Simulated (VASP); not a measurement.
# B6Cl (Fm-3m) in VASP: a series of runs, part 2 of 2

VASP 6.6.1.

**4. Single point, PBE**

This run uses another cell than the first one, of 8.11 Å³/atom.

INCAR

```
SYSTEM = B6Cl
ALGO     = Normal         ! electronic algorithm
EDIFF    = 1E-6           ! SCF threshold, eV
ENCUT    = 500            ! plane-wave cutoff, eV
GGA      = PE             ! functional
GGA_COMPAT= .FALSE.      
ISIF     = 2              ! what is computed and relaxed
ISMEAR   = 0              ! smearing method
LASPH    = .TRUE.         ! aspherical terms in the spheres
LCHARG   = .TRUE.         ! write CHGCAR
LELF     = .TRUE.         ! ELF
LREAL    = .FALSE.        ! projectors in reciprocal space
LVHAR    = .TRUE.       
LWAVE    = .FALSE.        ! write WAVECAR
NBANDS   = 22             ! bands
NELM     = 120            ! most SCF steps
PREC     = Accurate       ! precision mode
SIGMA    = 0.1            ! smearing width, eV
```

KPOINTS

```
k-points
0
G
  10 10 10
  0 0 0
```

POSCAR

```
B6Cl
1.0
    0.0000000000      3.0499644827      3.0499644827
    3.0499644827      0.0000000000      3.0499644827
    3.0499644827      3.0499644827      0.0000000000
B Cl
6 1
Direct
    0.5000000000      0.5000000000      0.0000000000
    0.5000000000      0.0000000000      0.5000000000
    0.0000000000      0.0000000000      0.5000000000
    0.0000000000      0.5000000000      0.0000000000
    0.0000000000      0.5000000000      0.5000000000
    0.5000000000      0.0000000000      0.0000000000
    0.0000000000      0.0000000000      0.0000000000
```

Potentials or basis: VASP PAW PBE potentials, release 64 (B, Cl).

The run is started by

```
> cat potpaw_PBE.64/B/POTCAR potpaw_PBE.64/Cl/POTCAR > POTCAR
> mpirun -np 1 vasp_std > vasp.out
```

OUTCAR:

```text
SYSTEM = B6Cl
   EDIFF = 1E-6
   ENCUT = 500
   GGA = PE
   ISIF = 2
   ISMEAR = 0
   LASPH = .TRUE.
   LREAL = .FALSE.
   NELM = 120
   PREC = Accurate

 ion  position               nearest neighbor table
   1  0.500  0.500  0.000-   4 2.16   6 2.16   2 2.16   5 2.16   2 2.16   6 2.16   7 2.16   4 2.16
                             5 2.16   7 2.16
   2  0.500  0.000  0.500-   3 2.16   6 2.16   1 2.16   6 2.16   7 2.16   1 2.16   5 2.16   3 2.16
                             5 2.16   7 2.16
   3  0.000  0.000  0.500-   2 2.16   5 2.16   7 2.16   4 2.16   6 2.16   7 2.16   4 2.16   5 2.16
                             2 2.16   6 2.16
   4  0.000  0.500  0.000-   1 2.16   5 2.16   7 2.16   3 2.16   5 2.16   3 2.16   6 2.16   7 2.16
                             1 2.16   6 2.16
   5  0.000  0.500  0.500-   3 2.16   4 2.16   1 2.16   4 2.16   7 2.16   2 2.16   3 2.16   7 2.16
                             1 2.16   2 2.16
   6  0.500  0.000  0.000-   1 2.16   2 2.16   7 2.16   2 2.16   3 2.16   1 2.16   4 2.16   3 2.16
                             4 2.16   7 2.16
   7  0.000  0.000  0.000-   3 2.16   4 2.16   6 2.16   2 2.16   3 2.16   5 2.16   1 2.16   4 2.16
                             5 2.16   1 2.16   2 2.16   6 2.16

  LATTYP: Found a face centered cubic cell.
 ALAT       =     6.0999289654

  Lattice vectors:

 A1 = (   0.0000000000,   3.0499644827,   3.0499644827)
 A2 = (   3.0499644827,   0.0000000000,   3.0499644827)
 A3 = (   3.0499644827,   3.0499644827,   0.0000000000)

Analysis of symmetry for initial positions (statically):
=====================================================================
 Subroutine PRICEL returns:
 Original cell was already a primitive cell.

 Routine SETGRP: Setting up the symmetry group for a
 face centered cubic supercell.

 Subroutine GETGRP returns: Found 48 space group operations
 (whereof 48 operations were pure point group operations)
 out of a pool of 48 trial point group operations.

The static configuration has the point symmetry O_h .

Analysis of symmetry for dynamics (positions and initial velocities):
=====================================================================
 Subroutine PRICEL returns:
 Original cell was already a primitive cell.

 Routine SETGRP: Setting up the symmetry group for a
[... 144 lines left out ...]
   IVDW    =     0    specifies the selected vdW correction
   LEPSILON=     F    determine dielectric tensor
   LRPA    =     F    only Hartree local field effects (RPA)
 non-spin polarized calculation
 Gauss-broadening in eV      SIGMA  =   0.10
  energy-cutoff  :      500.00
  volume of cell :       56.74
 maximum number of plane-waves:      1459
   NGX = 15   NGY = 15   NGZ = 15

 number of electron      25.0000000 magnetization

 Free energy of the ion-electron system (eV)
  ---------------------------------------------------
  ext. energy  EPLUGINS =         0.00000000
  ---------------------------------------------------
  free energy    TOTEN  =       -26.41707609 eV

  energy without entropy =      -26.40735909  energy(sigma->0) =      -26.41221759

 E-fermi :   8.3774     XC(G=0): -12.0301

 val. band max:        8.3765808944   @ k =   0.4000   0.2000   0.1000
 cond. band min:       8.3911161531   @ k =  -0.3000   0.4000   0.2000
 fundamental gap:      0.0145352587
 Fermi energy:         8.3774137169

 k-point     1 :       0.0000    0.0000    0.0000
  band No.  band energies     occupation
      1     -13.1140      2.00000
      2      -2.7508      2.00000
      3      -2.7508      2.00000
      4      -2.7508      2.00000
      5      -2.4154      2.00000
      6       0.4904      2.00000
[... 589 lines left out ...]
     21      15.0500      0.00000
     22      15.9268      0.00000

 [... further k-points ...]

------------------------ aborting loop because EDIFF is reached ----------------------------------------

  FORCE on cell =-STRESS in cart. coord.  units (eV):
  Direction    XX          YY          ZZ          XY          YZ          ZX
  --------------------------------------------------------------------------------------
  -------------------------------------------------------------------------------------
  Total        0.1568757      0.1568757      0.1568757      0.0000000      0.0000000     -0.0000000
  in kB        4.4294710      4.4294710      4.4294710      0.0000000      0.0000000     -0.0000000
  external PRESSURE =       4.4294710 kB  Pullay stress =       0.0000000 kB

 VOLUME and BASIS-vectors are now :
 -----------------------------------------------------------------------------
  energy-cutoff  :      500.00
  volume of cell :       56.74
      direct lattice vectors                 reciprocal lattice vectors
     0.000000000  3.049964483  3.049964483    -0.163936335  0.163936335  0.163936335
     3.049964483  0.000000000  3.049964483     0.163936335 -0.163936335  0.163936335
     3.049964483  3.049964483  0.000000000     0.163936335  0.163936335 -0.163936335

 POSITION                                       TOTAL-FORCE (eV/Angst)
 -----------------------------------------------------------------------------------
      1.52498      1.52498      3.04996        -0.000000     -0.000000     -0.000000
      1.52498      3.04996      1.52498         0.000000      0.000000     -0.000000
      1.52498      1.52498      0.00000         0.000000     -0.000000     -0.000000
      1.52498      0.00000      1.52498        -0.000000      0.000000      0.000000
      3.04996      1.52498      1.52498         0.000000      0.000000      0.000000
      0.00000      1.52498      1.52498         0.000000     -0.000000      0.000000
      0.00000      0.00000      0.00000         0.000000      0.000000     -0.000000
 -----------------------------------------------------------------------------------
    total drift:                               -0.000000     -0.000000     -0.000000

  FREE ENERGIE OF THE ION-ELECTRON SYSTEM (eV)
  ---------------------------------------------------
  free  energy   TOTEN  =       -26.4170760851 eV

  energy  without entropy=      -26.4073590944  energy(sigma->0) =      -26.41221759
```

OSZICAR:

```text
N       E                     dE             d eps       ncg     rms          rms(c)
DAV:   1     0.559256056134E+02    0.55926E+02   -0.10897E+04  2068   0.974E+02
DAV:   2    -0.230363510314E+02   -0.78962E+02   -0.75021E+02  2572   0.184E+02
DAV:   3    -0.273156773232E+02   -0.42793E+01   -0.41655E+01  2890   0.339E+01
DAV:   4    -0.273682225741E+02   -0.52545E-01   -0.52450E-01  2668   0.352E+00
DAV:   5    -0.273688937733E+02   -0.67120E-03   -0.67105E-03  2782   0.376E-01    0.371E+01
DAV:   6    -0.263903476076E+02    0.97855E+00   -0.23307E+00  2764   0.888E+00    0.262E+01
DAV:   7    -0.264220296605E+02   -0.31682E-01   -0.54789E-01  2592   0.391E+00    0.134E+01
DAV:   8    -0.264218032069E+02    0.22645E-03   -0.54024E-02  2648   0.150E+00    0.712E+00
DAV:   9    -0.264169954391E+02    0.48078E-02   -0.16670E-02  2618   0.807E-01    0.146E+00
DAV:  10    -0.264171049485E+02   -0.10951E-03   -0.15012E-03  2572   0.210E-01    0.784E-01
DAV:  11    -0.264170720673E+02    0.32881E-04   -0.11737E-04  2618   0.648E-02    0.295E-01
DAV:  12    -0.264170761365E+02   -0.40692E-05   -0.32826E-05  2744   0.343E-02    0.748E-02
DAV:  13    -0.264170760851E+02    0.51383E-07   -0.81751E-07  1724   0.603E-03
   1 F= -.26417076E+02 E0= -.26412218E+02  d E =-.971699E-02
```

It took 42 s on 1 thread of Intel Xeon (Emerald Rapids), shared host; peak memory 0.19 GiB.

Results:

```yaml
Free_energy: -26.4171 eV
Pressure: 0.4 GPa
Band_gap_on_the_k_mesh: zero (an odd number of electrons rules out a gap without spin polarisation)
```

Levels at points of the mesh, in eV from the Fermi level:
| k point | band 10 | band 11 | band 12 | band 13 | band 14 | band 15 | band 16 | band 17 |
| --- | --- | --- | --- | --- | --- | --- | --- | --- |
| (0.00, 0.00, 0.00) | -3.84 | -3.84 | -3.84 | -0.81 | -0.81 | 4.06 | 4.06 | 4.06 |
| (0.50, 0.00, 0.00) | -2.96 | -1.42 | -1.42 | -1.12 | -1.12 | 3.17 | 4.19 | 4.84 |
| (0.50, 0.50, 0.00) | -2.35 | -2.35 | -1.83 | 0.13 | 1.55 | 1.55 | 1.72 | 3.01 |

Caveat: an odd number of electrons without spin polarisation forces a metal; a magnetic or distorted state may lie lower.

**5. Relaxation of cell and atoms, PBE**

INCAR

```
PREC = Accurate
ENCUT = 500
EDIFF = 1E-7
ISMEAR = 0
SIGMA = 0.1
LREAL = False
LASPH = True
NELM = 120
ALGO = Normal
ISIF = 3
LWAVE = False
LCHARG = False
GGA = PE
IBRION = 2
NSW = 90
EDIFFG = -0.04
GGA_COMPAT = False
NELMIN = 4
```

KPOINTS

```
Automatic mesh
0
Gamma
  6 6 6
```

POSCAR, as its differences from that of step 4:

```diff
@@ -2,5 +2,5 @@
 1.0
-    0.0000000000      3.0499644827      3.0499644827
-    3.0499644827      0.0000000000      3.0499644827
-    3.0499644827      3.0499644827      0.0000000000
+    0.0000000000      3.0406407836      3.0406407836
+    3.0406407836      0.0000000000      3.0406407836
+    3.0406407836      3.0406407836      0.0000000000
 B Cl
```

Potentials or basis: VASP PAW PBE potentials, release 64 (B, Cl).

The run is started by

```
> cat potpaw_PBE.64/B/POTCAR potpaw_PBE.64/Cl/POTCAR > POTCAR
> mpirun -np 1 vasp_std > vasp.out
```

OUTCAR:

```text
PREC = Accurate
   ENCUT = 500
   EDIFF = 1E-7
   ISMEAR = 0
   LREAL = False
   LASPH = True
   NELM = 120
   ISIF = 3
   GGA = PE
   IBRION = 2
   NSW = 90
   EDIFFG = -0.04
   NELMIN = 4

 ion  position               nearest neighbor table
   1  0.500  0.500  0.000-   4 2.15   6 2.15   2 2.15   5 2.15   2 2.15   6 2.15   7 2.15   4 2.15
                             5 2.15   7 2.15
   2  0.500  0.000  0.500-   3 2.15   6 2.15   1 2.15   6 2.15   7 2.15   1 2.15   5 2.15   3 2.15
                             5 2.15   7 2.15
   3  0.000  0.000  0.500-   2 2.15   5 2.15   7 2.15   4 2.15   6 2.15   7 2.15   4 2.15   5 2.15
                             2 2.15   6 2.15
   4  0.000  0.500  0.000-   1 2.15   5 2.15   7 2.15   3 2.15   5 2.15   3 2.15   6 2.15   7 2.15
                             1 2.15   6 2.15
   5  0.000  0.500  0.500-   3 2.15   4 2.15   1 2.15   4 2.15   7 2.15   2 2.15   3 2.15   7 2.15
                             1 2.15   2 2.15
   6  0.500  0.000  0.000-   1 2.15   2 2.15   7 2.15   2 2.15   3 2.15   1 2.15   4 2.15   3 2.15
                             4 2.15   7 2.15
   7  0.000  0.000  0.000-   3 2.15   4 2.15   6 2.15   2 2.15   3 2.15   5 2.15   1 2.15   4 2.15
                             5 2.15   1 2.15   2 2.15   6 2.15

  LATTYP: Found a face centered cubic cell.
 ALAT       =     6.0812815672

  Lattice vectors:

 A1 = (   0.0000000000,   3.0406407836,   3.0406407836)
 A2 = (   3.0406407836,   0.0000000000,   3.0406407836)
 A3 = (   3.0406407836,   3.0406407836,   0.0000000000)

Analysis of symmetry for initial positions (statically):
=====================================================================
 Subroutine PRICEL returns:
 Original cell was already a primitive cell.

 Routine SETGRP: Setting up the symmetry group for a
 face centered cubic supercell.

 Subroutine GETGRP returns: Found 48 space group operations
 (whereof 48 operations were pure point group operations)
 out of a pool of 48 trial point group operations.

The static configuration has the point symmetry O_h .

Analysis of symmetry for dynamics (positions and initial velocities):
=====================================================================
 Subroutine PRICEL returns:
 Original cell was already a primitive cell.

 Routine SETGRP: Setting up the symmetry group for a
 face centered cubic supercell.

 Subroutine GETGRP returns: Found 48 space group operations
 (whereof 48 operations were pure point group operations)
 out of a pool of 48 trial point group operations.

The dynamic configuration has the point symmetry O_h .

 Subroutine INISYM returns: Found 48 space group operations
 (whereof 48 operations are pure point group operations),
 and found     1 'primitive' translations

----------------------------------------------------------------------------------------

                                     Primitive cell

  volume of cell :      56.2245
[... 137 lines left out ...]
  free energy    TOTEN  =       -26.36485920 eV

  energy without entropy =      -26.34710571  energy(sigma->0) =      -26.35598246

------------------------ aborting loop because EDIFF is reached ----------------------------------------

  FORCE on cell =-STRESS in cart. coord.  units (eV):
  Direction    XX          YY          ZZ          XY          YZ          ZX
  --------------------------------------------------------------------------------------
  -------------------------------------------------------------------------------------
  Total        0.3154775      0.3154775      0.3154775      0.0000000     -0.0000000     -0.0000000
  in kB        8.9898755      8.9898755      8.9898755      0.0000000     -0.0000000     -0.0000000
  external PRESSURE =       8.9898755 kB  Pullay stress =       0.0000000 kB

 VOLUME and BASIS-vectors are now :
 -----------------------------------------------------------------------------
  energy-cutoff  :      500.00
  volume of cell :       56.22
      direct lattice vectors                 reciprocal lattice vectors
     0.000000000  3.040640784  3.040640784    -0.164439023  0.164439023  0.164439023
     3.040640784  0.000000000  3.040640784     0.164439023 -0.164439023  0.164439023
     3.040640784  3.040640784  0.000000000     0.164439023  0.164439023 -0.164439023

 POSITION                                       TOTAL-FORCE (eV/Angst)
 -----------------------------------------------------------------------------------
      1.52032      1.52032      3.04064         0.000000      0.000000     -0.000000
      1.52032      3.04064      1.52032        -0.000000     -0.000000      0.000000
      1.52032      1.52032      0.00000        -0.000000      0.000000     -0.000000
      1.52032      0.00000      1.52032        -0.000000     -0.000000      0.000000
      3.04064      1.52032      1.52032         0.000000     -0.000000      0.000000
      0.00000      1.52032      1.52032         0.000000      0.000000      0.000000
      0.00000      0.00000      0.00000         0.000000     -0.000000     -0.000000
 -----------------------------------------------------------------------------------
    total drift:                               -0.000000     -0.000000     -0.000000

  FREE ENERGIE OF THE ION-ELECTRON SYSTEM (eV)
  ---------------------------------------------------
  free  energy   TOTEN  =       -26.3648591996 eV

  energy  without entropy=      -26.3471057116  energy(sigma->0) =      -26.35598246

--------------------------------------- Ionic step        2  -------------------------------------------

 number of electron      25.0000000 magnetization

 Free energy of the ion-electron system (eV)
  ---------------------------------------------------
  ext. energy  EPLUGINS =         0.00000000
  ---------------------------------------------------
  free energy    TOTEN  =       -26.36593066 eV

  energy without entropy =      -26.34748064  energy(sigma->0) =      -26.35670565

 E-fermi :   8.5809     XC(G=0): -12.0428

 val. band max:        8.5635666624   @ k =   0.3333   0.3333   0.0000
 cond. band min:       8.6089572916   @ k =   0.3333   0.1667   0.0000
 fundamental gap:      0.0453906292
 Fermi energy:         8.5809382674

 k-point     1 :       0.0000    0.0000    0.0000
  band No.  band energies     occupation
      1     -13.1771      2.00000
      2      -2.7924      2.00000
      3      -2.7924      2.00000
      4      -2.7924      2.00000
      5      -2.4057      2.00000
      6       0.5196      2.00000
[... 281 lines left out ...]
      3      -4.4858      2.00000
      4      -3.7730      2.00000
      5      -0.1621      2.00000
      6       0.7635      2.00000
[... 8 lines left out ...]
     15      10.6246      0.00000
     16      11.3451      0.00000

------------------------ aborting loop because EDIFF is reached ----------------------------------------

  FORCE on cell =-STRESS in cart. coord.  units (eV):
  Direction    XX          YY          ZZ          XY          YZ          ZX
  --------------------------------------------------------------------------------------
  -------------------------------------------------------------------------------------
  Total        0.0145976      0.0145976      0.0145976      0.0000000      0.0000000      0.0000000
  in kB        0.4132735      0.4132735      0.4132735      0.0000000      0.0000000      0.0000000
  external PRESSURE =       0.4132735 kB  Pullay stress =       0.0000000 kB

 VOLUME and BASIS-vectors are now :
 -----------------------------------------------------------------------------
  energy-cutoff  :      500.00
  volume of cell :       56.59
      direct lattice vectors                 reciprocal lattice vectors
     0.000000000  3.047251777  3.047251777    -0.164082274  0.164082274  0.164082274
     3.047251777 -0.000000000  3.047251777     0.164082274 -0.164082274  0.164082274
     3.047251777  3.047251777  0.000000000     0.164082274  0.164082274 -0.164082274

 POSITION                                       TOTAL-FORCE (eV/Angst)
 -----------------------------------------------------------------------------------
      1.52363      1.52363      3.04725         0.000000     -0.000000      0.000000
      1.52363      3.04725      1.52363         0.000000     -0.000000      0.000000
      4.57088      1.52363      3.04725         0.000000      0.000000     -0.000000
      4.57088      3.04725      1.52363        -0.000000     -0.000000     -0.000000
      3.04725      4.57088      4.57088         0.000000      0.000000      0.000000
      3.04725      1.52363      4.57088         0.000000      0.000000      0.000000
      3.04725      3.04725      6.09450        -0.000000      0.000000     -0.000000
 -----------------------------------------------------------------------------------
    total drift:                               -0.000000     -0.000000     -0.000000

  FREE ENERGIE OF THE ION-ELECTRON SYSTEM (eV)
  ---------------------------------------------------
  free  energy   TOTEN  =       -26.3659306640 eV

  energy  without entropy=      -26.3474806419  energy(sigma->0) =      -26.35670565

 reached required accuracy - stopping structural energy minimisation
```

It took 24 s on 1 thread of Intel Xeon (Emerald Rapids), shared host; peak memory 0.17 GiB.

Results:

| Property | Result |
| --- | --- |
| Free energy | -26.3659 eV |
| Relaxed volume | 8.08 Å³/atom |
| Relaxed cell | a = 4.309 Å, b = 4.309 Å, c = 4.309 Å, α = 60.00°, β = 60.00°, γ = 60.00° |
| Space group after relaxing (to 0.1 Å) | Fm-3m (No. 225) |
| Energy gained by relaxing | 0.2 meV/atom |
| Ionic steps | 2 |
| Pressure after relaxing | 0.0 GPa |
| Band gap on the k mesh | zero (an odd number of electrons rules out a gap without spin polarisation) |

The path:
```
step  energy change (eV)  largest force (eV/Å)  pressure (GPa)  volume (Å³)
   1              0.0000                0.0000            0.90        56.22
   2             -0.0011                0.0000            0.04        56.59
```

Final structure:
```
CELL_PARAMETERS angstrom
0.00000 3.04725 3.04725
3.04725 0.00000 3.04725
3.04725 3.04725 0.00000
ATOMIC_POSITIONS crystal
B 0.50000 0.50000 0.00000
B 0.50000 0.00000 0.50000
B 0.00000 0.00000 0.50000
B 0.00000 0.50000 0.00000
B 0.00000 0.50000 0.50000
B 0.50000 0.00000 0.00000
Cl 0.00000 0.00000 0.00000
```

Caveat: the highest band is partly filled, so the run has too few bands; an odd number of electrons without spin polarisation forces a metal; a magnetic or distorted state may lie lower.

**6. Summary**

| task | cell | k mesh | gap on the mesh (eV) | pressure (GPa) |
| --- | --- | --- | --- | --- |
| single point | a = 4.300 Å, angles 60.0°, 7 atoms | 4 × 4 × 4 | none | 0.3 |
| single point | a = 4.300 Å, angles 60.0°, 7 atoms | 6 × 6 × 6 | none | 0.9 |
| single point | a = 4.313 Å, angles 60.0°, 7 atoms | 10 × 10 × 10 | none | 0.4 |
| relaxation of cell and atoms | relaxed from a = 4.300 Å, angles 60.0°, 7 atoms | 6 × 6 × 6 | none | 0.0 |

Alike in all rows: level PBE; potentials or basis VASP PAW PBE potentials, release 64 (B, Cl); no spin polarisation; cutoff (eV) 500; smearing gaussian 0.1 eV.

Caveats: some runs use coarse meshes; an odd number of electrons without spin polarisation forces a metal; a magnetic or distorted state may lie lower; the highest band is partly filled, so the run has too few bands (at least some runs).

Total energies depend on the potentials used, so only differences within one code and one set of settings carry meaning.

The gap in the log of VASP goes by the Fermi energy; the results here count the filled bands.